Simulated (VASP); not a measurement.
Set up this calculation in VASP 6.6.1, as the native input.

```
Task                   : single point
Functional             : PBEsol
Potentials or basis    : VASP PAW PBE potentials, release 64 (Te, Pb_d)
Cutoff                 : 400 eV
k mesh                 : 1 × 1 × 1, shifted
Occupations            : fermi-dirac, width 0.05 eV
Spin                   : collinear spin
Dipole correction      : no
Further INCAR settings : LREAL = Auto; ALGO = Normal; EDIFF = 1e-06; NBANDS = 366; ISYM = -1
```

The structure of Te31Pb33 (a cell with a defect) lies in POSCAR:

```
Te31Pb33
1.0
   12.8800000000      0.0000000000      0.0000000000
    0.0000000000     12.8800000000      0.0000000000
    0.0000000000      0.0000000000     12.8800000000
Te Pb
31 33
Direct
    0.2488270000      0.0002500000      0.9992230000
    0.2501630000      0.9999620000      0.4995610000
    0.2477380000      0.4996410000      0.9765800000
    0.7488230000      0.0001960000      0.0009450000
    0.7505060000      0.0000740000      0.5009350000
    0.7482880000      0.5001970000      0.0014500000
    0.7732040000      0.5007080000      0.5019840000
    0.9982060000      0.2509340000      0.0003970000
    0.0006960000      0.2547880000      0.5003510000
    0.9983060000      0.7506690000      0.0011860000
    0.9966930000      0.7529050000      0.5012630000
    0.4981450000      0.2505200000      0.0028460000
    0.5004810000      0.2506730000      0.5028790000
    0.4981750000      0.7500730000      0.0026190000
    0.4967950000      0.7489680000      0.5026910000
    0.9975870000      0.0005940000      0.2508990000
    0.9988790000      0.0001560000      0.7509060000
    0.9945550000      0.5009630000      0.2532360000
    0.9994490000      0.5001180000      0.7501810000
    0.4974450000      0.0002320000      0.2523100000
    0.4987530000      0.9996990000      0.7521980000
    0.4917660000      0.5002010000      0.2579070000
    0.4964880000      0.4993970000      0.7551790000
    0.2470070000      0.2515610000      0.2530710000
    0.2483800000      0.2473210000      0.7532290000
    0.2468100000      0.7497320000      0.2490640000
    0.2494480000      0.7456050000      0.7489070000
    0.7469920000      0.2502330000      0.2515270000
    0.7484870000      0.2496590000      0.7513710000
    0.7468810000      0.7497880000      0.2515920000
    0.7493470000      0.7493040000      0.7515480000
    0.2804640000      0.4998580000      0.4692150000
    0.9995710000      0.0015650000      0.0009670000
    0.0027140000      0.0073620000      0.5008880000
    0.0001070000      0.5014220000      0.0007470000
    0.0290530000      0.5105270000      0.5029340000
    0.4991610000      0.0009400000      0.0026870000
    0.5020750000      0.0003400000      0.5023840000
    0.4998970000      0.5008990000      0.0060180000
    0.5267010000      0.4996080000      0.5102110000
    0.2491890000      0.2500830000      0.0034670000
    0.2531460000      0.2528760000      0.5070780000
    0.2484470000      0.7508460000      0.9959930000
    0.2428320000      0.7469580000      0.4963360000
    0.7488040000      0.2502400000      0.0013930000
    0.7534400000      0.2495980000      0.5013040000
    0.7484150000      0.7501790000      0.0009340000
    0.7467260000      0.7503780000      0.5006130000
    0.2474010000      0.0004710000      0.2476780000
    0.2487930000      0.9927390000      0.7470050000
    0.2396000000      0.5010710000      0.2229750000
    0.2467130000      0.4896440000      0.7206630000
    0.7471290000      0.9995070000      0.2506340000
    0.7487500000      0.9986770000      0.7501850000
    0.7437650000      0.4994480000      0.2498710000
    0.7489260000      0.4988370000      0.7496230000
    0.9970140000      0.2503360000      0.2507940000
    0.9979860000      0.2495990000      0.7500080000
    0.9964990000      0.7510660000      0.2506580000
    0.9997510000      0.7506210000      0.7515590000
    0.4968350000      0.2503850000      0.2534590000
    0.4991220000      0.2492850000      0.7531500000
    0.4963730000      0.7500990000      0.2528560000
    0.4989780000      0.7499870000      0.7527490000
```

One way to write it, as run:

INCAR

```
  PREC = Accurate
  ENCUT = 400
  EDIFF = 1E-6
  ISMEAR = -1
  SIGMA = 0.05
  LREAL = Auto
  LASPH = True
  NELM = 200
  ALGO = Normal
  ISIF = 2
  LWAVE = False
  LCHARG = False
  ISPIN = 2
  MAGMOM = 0 0 0 0 0 0 0 0 0 0 0 0 0 0 0 0 0 0 0 0 0 0 0 0 0 0 0 0 0 0 0 0.286 0 0 0 0.286 0 0 0 0.286 0 0.286 0 0.286 0 0 0 0 0 0 0.286 0.286 0 0 0 0 0 0 0 0 0 0 0 0
  LORBIT = 11
  GGA = PS
  ISYM = -1
  NBANDS = 366
  GGA_COMPAT = False
  KPAR = 1
```

KPOINTS

```
explicit points
1
Reciprocal
  0.25000000   0.25000000   0.25000000 1
```

Potentials or basis: VASP PAW PBE potentials, release 64 (Te, Pb_d).

The run is started by

```console
$ cat potpaw_PBE.64/Te/POTCAR potpaw_PBE.64/Pb_d/POTCAR > POTCAR
$ mpirun -np 4 vasp_std > vasp.out
```

It gave:

| Item | Value |
| --- | --- |
| Pressure | -0.1 GPa |
| Largest force | 0.022 eV/Å |
| Net moment | 0.00 μB per cell |
| Valence electrons inside the program's atomic spheres | Te 3.39, 3.37, 3.38 (each value once); Pb 12.00, 11.87, 11.86, 11.89, 11.88 (each value once) |

Caveat: the PAW data sets were made with another functional, which shifts forces and pressure a little.

It took 17 min on 4 MPI ranks on Intel(R) Xeon(R) Platinum 8488C (Sapphire Rapids), on a shared host, peak memory 0.68 GiB a rank.
